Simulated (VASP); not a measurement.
# Ba2HfO4 (P6mm) in VASP: single point with PBE

Aim: the single point of Ba2HfO4 with PBE.

Everything below comes from runs of VASP 6.6.1. Logs are shortened: lines on timing, memory, paths and dates and some standing lists are left out, and cuts for length are marked.

## (1) The cell of the first run

The structure is hexagonal, space group P6mm (No. 183). Conventional cell: a = 4.081 Å, b = 4.081 Å, c = 10.142 Å, α = 90.00°, β = 90.00°, γ = 120.00°. Ba (site symmetry 6mm) has 1 Ba at 3.01 Å and 6 O at 3.94 Å within 4.0 Å. Ba (site symmetry 6mm) has 1 Hf at 2.52 Å and 1 Ba at 3.01 Å within 3.3 Å. Hf (site symmetry 6mm) has 12 O at 2.36 to 2.77 Å and 1 Ba at 2.52 Å within 3.1 Å. Within 1.9 Å of O (site symmetry 3m) lie 1 O at 1.42 Å. O (site symmetry 3m) has 1 O at 1.42 Å within 1.9 Å.

## (2) Single point, PBE

Input file INCAR:

```
PREC     = Accurate       # precision mode
ENCUT    = 520            # plane-wave cutoff, eV
EDIFF    = 1E-6           # SCF threshold, eV
ISMEAR   = 0              # smearing method
SIGMA    = 0.1            # smearing width, eV
LREAL    = F              # projectors in reciprocal space
LASPH    = T              # aspherical terms in the spheres
NELM     = 60             # most SCF steps
ALGO     = Normal         # electronic algorithm
ISIF     = 2              # what is computed and relaxed
LWAVE    = F              # write WAVECAR
LCHARG   = F              # write CHGCAR
GGA      = PE             # functional
NBANDS   = 36             # bands
```

Input file KPOINTS:

```
Automatic mesh
0
Gamma
  6 6 2
```

Input file POSCAR:

```
Ba2HfO4
1.0
    4.0808966000      0.0000000000      0.0000000000
   -2.0404483000      3.5341601200      0.0000000000
    0.0000000000      0.0000000000     10.1417362200
Ba Hf O
2 1 4
Direct
    0.0000000000      0.0000000000      0.1161845000
    0.0000000000      0.0000000000      0.8198254200
    0.0000000000      0.0000000000      0.5710580800
    0.3333333300      0.6666666700      0.5674140800
    0.6666666700      0.3333333300      0.5674140800
    0.3333333300      0.6666666700      0.4277320300
    0.6666666700      0.3333333300      0.4277320300
```

Potentials or basis: VASP PAW PBE potentials, release 64 (Ba_sv, Hf_pv, O).

Run with:

```console
$ cat potpaw_PBE.64/Ba_sv/POTCAR potpaw_PBE.64/Hf_pv/POTCAR potpaw_PBE.64/O/POTCAR > POTCAR
$ mpirun -np 1 vasp_std > vasp.out
```

OUTCAR:

```text
PREC = Accurate
   ENCUT = 520
   EDIFF = 1E-6
   ISMEAR = 0
   LREAL = F
   LASPH = T
   NELM = 60
   ISIF = 2
   GGA = PE

 ion  position               nearest neighbor table
   1  0.000  0.000  0.116-   2 3.01
   2  0.000  0.000  0.820-   3 2.52   1 3.01
   3  0.000  0.000  0.571-   4 2.36   5 2.36   4 2.36   5 2.36   5 2.36   4 2.36   2 2.52   6 2.77
                             7 2.77   7 2.77   6 2.77   7 2.77   6 2.77
   4  0.333  0.667  0.567-   6 1.42   3 2.36   3 2.36   3 2.36
   5  0.667  0.333  0.567-   7 1.42   3 2.36   3 2.36   3 2.36
   6  0.333  0.667  0.428-   4 1.42   3 2.77   3 2.77   3 2.77
   7  0.667  0.333  0.428-   5 1.42   3 2.77   3 2.77   3 2.77

  LATTYP: Found a hexagonal cell.
 ALAT       =     4.0808966000
 C/A-ratio  =     2.4851735327

  Lattice vectors:

 A1 = (   4.0808966000,   0.0000000000,   0.0000000000)
 A2 = (  -2.0404483000,   3.5341601200,   0.0000000000)
 A3 = (   0.0000000000,   0.0000000000,  10.1417362200)

Analysis of symmetry for initial positions (statically):
=====================================================================
 Subroutine PRICEL returns:
 Original cell was already a primitive cell.

 Routine SETGRP: Setting up the symmetry group for a
 hexagonal supercell.

 Subroutine GETGRP returns: Found 12 space group operations
 (whereof 12 operations were pure point group operations)
 out of a pool of 24 trial point group operations.

The static configuration has the point symmetry C_6v.

Analysis of symmetry for dynamics (positions and initial velocities):
=====================================================================
 Subroutine PRICEL returns:
 Original cell was already a primitive cell.

 Routine SETGRP: Setting up the symmetry group for a
 hexagonal supercell.

 Subroutine GETGRP returns: Found 12 space group operations
 (whereof 12 operations were pure point group operations)
 out of a pool of 24 trial point group operations.

The dynamic configuration has the point symmetry C_6v.

 Subroutine INISYM returns: Found 12 space group operations
 (whereof 12 operations are pure point group operations),
 and found     1 'primitive' translations

----------------------------------------------------------------------------------------

                                     Primitive cell

  volume of cell :     146.2696

  direct lattice vectors                    reciprocal lattice vectors
     4.080896600  0.000000000  0.000000000     0.245044190  0.141476329  0.000000000
    -2.040448300  3.534160120  0.000000000     0.000000000  0.282952658  0.000000000
     0.000000000  0.000000000 10.141736220     0.000000000  0.000000000  0.098602446

  length of vectors
     4.080896600  4.080896595 10.141736220     0.282952658  0.282952658  0.098602446

  position of ions in fractional coordinates (direct lattice)
     0.000000000  0.000000000  0.116184500
     0.000000000  0.000000000  0.819825420
     0.000000000  0.000000000  0.571058080
     0.333333330  0.666666670  0.567414080
     0.666666670  0.333333330  0.567414080
     0.333333330  0.666666670  0.427732030
     0.666666670  0.333333330  0.427732030

  ion indices of the primitive-cell ions
   primitive index   ion index
                 1           1
                 2           2
                 3           3
                 4           4
                 5           5
                 6           6
                 7           7

----------------------------------------------------------------------------------------

 KPOINTS: Automatic mesh

Automatic generation of k-mesh.
 Grid dimensions read from file:
 generate k-points for:    6    6    2

 Generating k-lattice:

  Cartesian coordinates                     Fractional coordinates (reciprocal lattice)
     0.040840698  0.023579388  0.000000000     0.166666667  0.000000000  0.000000000
     0.000000000  0.047158776  0.000000000     0.000000000  0.166666667  0.000000000
     0.000000000  0.000000000  0.049301223     0.000000000  0.000000000  0.500000000

  Length of vectors
     0.047158776  0.047158776  0.049301223

  Shift w.r.t. Gamma in fractional coordinates (k-lattice)
     0.000000000  0.000000000  0.000000000

 Subroutine IBZKPT returns following result:
 ===========================================

 Found     14 irreducible k-points:

 Following reciprocal coordinates:
            Coordinates               Weight
  0.000000  0.000000  0.000000      1.000000
  0.166667  0.000000  0.000000      6.000000
  0.333333  0.000000  0.000000      6.000000
  0.500000  0.000000  0.000000      3.000000
  0.166667  0.166667  0.000000      6.000000
  0.333333  0.166667  0.000000     12.000000
  0.333333  0.333333  0.000000      2.000000
  0.000000  0.000000  0.500000      1.000000
  0.166667  0.000000  0.500000      6.000000
  0.333333  0.000000  0.500000      6.000000
  0.500000  0.000000  0.500000      3.000000
  0.166667  0.166667  0.500000      6.000000
  0.333333  0.166667  0.500000     12.000000
  0.333333  0.333333  0.500000      2.000000
   k-points           NKPTS =     14   k-points in BZ     NKDIM =     14   number of bands    NBANDS=     36
   number of dos      NEDOS =    301   number of ions     NIONS =      7
   total plane-waves  NPLWV =  72000
   dimension x,y,z NGX =    30 NGY =   30 NGZ =   80
   dimension x,y,z NGXF=    60 NGYF=   60 NGZF=  160
   ions per type =               2   1   4
   NGX,Y,Z   is equivalent  to a cutoff of  12.22, 12.22, 13.11 a.u.
   NGXF,Y,Z  is equivalent  to a cutoff of  24.44, 24.44, 26.23 a.u.
 SYSTEM =  unknown system
   PREC   = accura    normal or accurate (medium, high low for compatibility)
   ISTART =      0    job   : 0-new  1-cont  2-samecut
   ICHARG =      2    charge: 1-file 2-atom 10-const
   ISPIN  =      1    spin polarized calculation?
   LNONCOLLINEAR =      F non collinear calculations
   LSORBIT =      F    spin-orbit coupling
   LASPH  =      T    aspherical Exc in radial PAW
   ENCUT  =  520.0 eV  38.22 Ry    6.18 a.u.   7.59  7.59 18.86*2*pi/ulx,y,z
   NELM   =     60;   NELMIN=  2; NELMDL= -5     # of ELM steps
   EDIFF  = 0.1E-05   stopping-criterion for ELM
   LREAL  =      F    real-space projection
   EDIFFG = 0.1E-04   stopping-criterion for IOM
   NSW    =      0    number of steps for IOM
   IBRION =     -1    ionic relax: 0-MD 1-quasi-New 2-CG
   NFREE  =      0    steps in history (QN), initial steepest desc. (CG)
   ISIF   =      2    stress and relaxation
   ISYM   =      2    0-nonsym 1-usesym 2-fastsym
   POTIM  = 0.5000    time-step for ionic-motion
   TEBEG  =    0.0;   TEEND  =   0.0 temperature during run
   PSTRESS=    0.0 pullay stress
   NELECT =      54.0000    total number of electrons
   NUPDOWN=      -1.0000    fix difference up-down
   EMIN   =  10.00;   EMAX   =-10.00  energy-range for DOS
   EFERMI =   0.00;   METHOD = LEGACY
   ISMEAR =     0;   SIGMA  =   0.10  broadening in eV -4-tet -1-fermi 0-gaus
   EFERMI_NEDOS =   21; number of points for ismear=-14 and -15
   IALGO  =     38    algorithm
   IMIX   =      4    mixing-type and parameters
     AMIX     =   0.40;   BMIX     =  1.00
     AMIX_MAG =   1.60;   BMIX_MAG =  1.00
  volume/ion in A,a.u.               =      20.90       141.01
  Fermi-wavevector in a.u.,A,eV,Ry     =   1.174414  2.219321 18.765825  1.379249
  Thomas-Fermi vector in A             =   2.310812
   LORBIT       =      0    0 simple, 1 ext, 2 COOP (PROOUT), +10 PAW based schemes
   GGA     = PE    functional components
   LHFCALC =     F    Hartree Fock is set to
   AEXX    =    0.0000 exact exchange contribution
   IVDW    =     0    specifies the selected vdW correction
   LEPSILON=     F    determine dielectric tensor
   LRPA    =     F    only Hartree local field effects (RPA)
 non-spin polarized calculation
 Gauss-broadening in eV      SIGMA  =   0.10
  energy-cutoff  :      520.00
  volume of cell :      146.27
 maximum number of plane-waves:      3979
   NGX = 15   NGY = 15   NGZ = 37

 number of electron      54.0000031 magnetization

 Free energy of the ion-electron system (eV)
  ---------------------------------------------------
  ext. energy  EPLUGINS =         0.00000000
  ---------------------------------------------------
  free energy    TOTEN  =       -33.65647118 eV

  energy without entropy =      -33.64080353  energy(sigma->0) =      -33.64863736

 E-fermi :   3.6520     XC(G=0):  -9.3058

 val. band max:        3.6421435115   @ k =   0.1667   0.0000   0.0000
 cond. band min:       3.7028019131   @ k =   0.0000   0.0000   0.5000
 fundamental gap:      0.0606584016
 Fermi energy:         3.6519824830

 k-point     1 :       0.0000    0.0000    0.0000
  band No.  band energies     occupation
      1     -29.1096      2.00000
      2     -28.5591      2.00000
      3     -28.5591      2.00000
      4     -25.5163      2.00000
      5     -25.0070      2.00000
      6     -20.9262      2.00000
[... 28 lines left out ...]
     35       6.2607      0.00000
     36       6.9989      0.00000

 k-point     2 :       0.1667    0.0000    0.0000
  band No.  band energies     occupation
      1     -29.1064      2.00000
      2     -28.5955      2.00000
      3     -28.5638      2.00000
      4     -25.4961      2.00000
      5     -24.9879      2.00000
      6     -20.7710      2.00000
[... 28 lines left out ...]
     35       6.4027      0.00000
     36       6.7588      0.00000

 k-point     3 :       0.3333    0.0000    0.0000
  band No.  band energies     occupation
      1     -29.1000      2.00000
      2     -28.6660      2.00000
      3     -28.5734      2.00000
      4     -25.4551      2.00000
      5     -24.9493      2.00000
      6     -20.4056      2.00000
[... 28 lines left out ...]
     35       6.9675      0.00000
     36       7.2447      0.00000

 k-point     4 :       0.5000    0.0000    0.0000
  band No.  band energies     occupation
      1     -29.0968      2.00000
      2     -28.7002      2.00000
      3     -28.5781      2.00000
      4     -25.4343      2.00000
      5     -24.9298      2.00000
      6     -20.1046      2.00000
[... 28 lines left out ...]
     35       7.3849      0.00000
     36       7.4426      0.00000

 k-point     5 :       0.1667    0.1667    0.0000
  band No.  band energies     occupation
      1     -29.1016      2.00000
      2     -28.6411      2.00000
      3     -28.5787      2.00000
      4     -25.4654      2.00000
      5     -24.9590      2.00000
      6     -20.5133      2.00000
[... 265 lines left out ...]
 k-point    12 :       0.1667    0.1667    0.5000
  band No.  band energies     occupation
      1     -29.1016      2.00000
      2     -28.6411      2.00000
      3     -28.5787      2.00000
      4     -25.4646      2.00000
      5     -24.9598      2.00000
      6     -20.5131      2.00000
[... 28 lines left out ...]
     35       6.3806      0.00000
     36       7.0847      0.00000

 k-point    13 :       0.3333    0.1667    0.5000
  band No.  band energies     occupation
      1     -29.0968      2.00000
      2     -28.6799      2.00000
      3     -28.5990      2.00000
      4     -25.4337      2.00000
      5     -24.9305      2.00000
      6     -20.1648      2.00000
[... 28 lines left out ...]
     35       6.6055      0.00000
     36       6.6916      0.00000

 k-point    14 :       0.3333    0.3333    0.5000
  band No.  band energies     occupation
      1     -29.0952      2.00000
      2     -28.6494      2.00000
      3     -28.6494      2.00000
      4     -25.4234      2.00000
      5     -24.9208      2.00000
      6     -19.9421      2.00000
[... 28 lines left out ...]
     35       6.7016      0.00000
     36       6.7316      0.00000

------------------------ aborting loop because EDIFF is reached ----------------------------------------

  FORCE on cell =-STRESS in cart. coord.  units (eV):
  Direction    XX          YY          ZZ          XY          YZ          ZX
  --------------------------------------------------------------------------------------
  -------------------------------------------------------------------------------------
  Total       -0.2383625     -0.2383625     12.5042681      0.0000000     -0.0000000      0.0000000
  in kB       -2.6109246     -2.6109246    136.9666190      0.0000000     -0.0000000      0.0000000
  external PRESSURE =      43.9149233 kB  Pullay stress =       0.0000000 kB

 VOLUME and BASIS-vectors are now :
 -----------------------------------------------------------------------------
  energy-cutoff  :      520.00
  volume of cell :      146.27
      direct lattice vectors                 reciprocal lattice vectors
     4.080896600  0.000000000  0.000000000     0.245044190  0.141476329  0.000000000
    -2.040448300  3.534160120  0.000000000     0.000000000  0.282952658  0.000000000
     0.000000000  0.000000000 10.141736220     0.000000000  0.000000000  0.098602446

 POSITION                                       TOTAL-FORCE (eV/Angst)
 -----------------------------------------------------------------------------------
      0.00000      0.00000      1.17831        -0.000000     -0.000000      1.932130
      0.00000      0.00000      8.31445        -0.000000     -0.000000      2.377342
      0.00000      0.00000      5.79152        -0.000000     -0.000000     -6.655600
     -0.00000      2.35611      5.75456        -0.000000     -0.000000      2.215446
      2.04045      1.17805      5.75456         0.000000     -0.000000      2.215446
     -0.00000      2.35611      4.33795        -0.000000      0.000000     -1.042382
      2.04045      1.17805      4.33795         0.000000      0.000000     -1.042382
 -----------------------------------------------------------------------------------
    total drift:                               -0.000000     -0.000000     -0.004680

  FREE ENERGIE OF THE ION-ELECTRON SYSTEM (eV)
  ---------------------------------------------------
  free  energy   TOTEN  =       -33.6564711804 eV

  energy  without entropy=      -33.6408035348  energy(sigma->0) =      -33.64863736
```

It took 86 s on 1 thread of Intel Xeon Platinum 8259CL at 2.50GHz (Skylake/Cascade Lake), shared host; peak memory 0.29 GiB.

Results:

```yaml
Free_energy: -33.6565 eV
Pressure: 4.4 GPa
Largest_force: 6.656 eV/Å
Band_gap_on_the_k_mesh: zero (band 27 reaches 3.83 eV, above the bottom of band 28 at 3.50 eV)
```

Forces on the atoms (eV/Å):
```
Ba   0.000  0.000  1.932
Ba   0.000  0.000  2.377
Hf   0.000  0.000 -6.656
O    0.000  0.000  2.215
O    0.000  0.000  2.215
O    0.000  0.000 -1.042
O    0.000  0.000 -1.042
```

Stress tensor (GPa, compression positive):
```
-0.26  0.00  0.00
 0.00 -0.26  0.00
 0.00  0.00 13.70
```

Levels at points of the mesh, in eV from the Fermi level:
```tsv
k point	band 25	band 26	band 27	band 28	band 29	band 30
(0.00, 0.00, 0.00)	-1.30	-1.30	-0.95	-0.15	0.90	0.90
(0.50, 0.00, 0.00)	-0.90	-0.71	-0.29	0.18	0.23	0.32
(0.00, 0.00, 0.50)	-1.32	-1.32	-0.57	0.05	0.96	0.96
(0.50, 0.00, 0.50)	-0.97	-0.62	-0.29	0.30	0.30	0.50
```

Caveat: spin-orbit coupling is left out, which moves the levels of the heavy elements; forces of over 1 eV/Å act on the atoms, so gaps and moduli don't describe the material at rest.
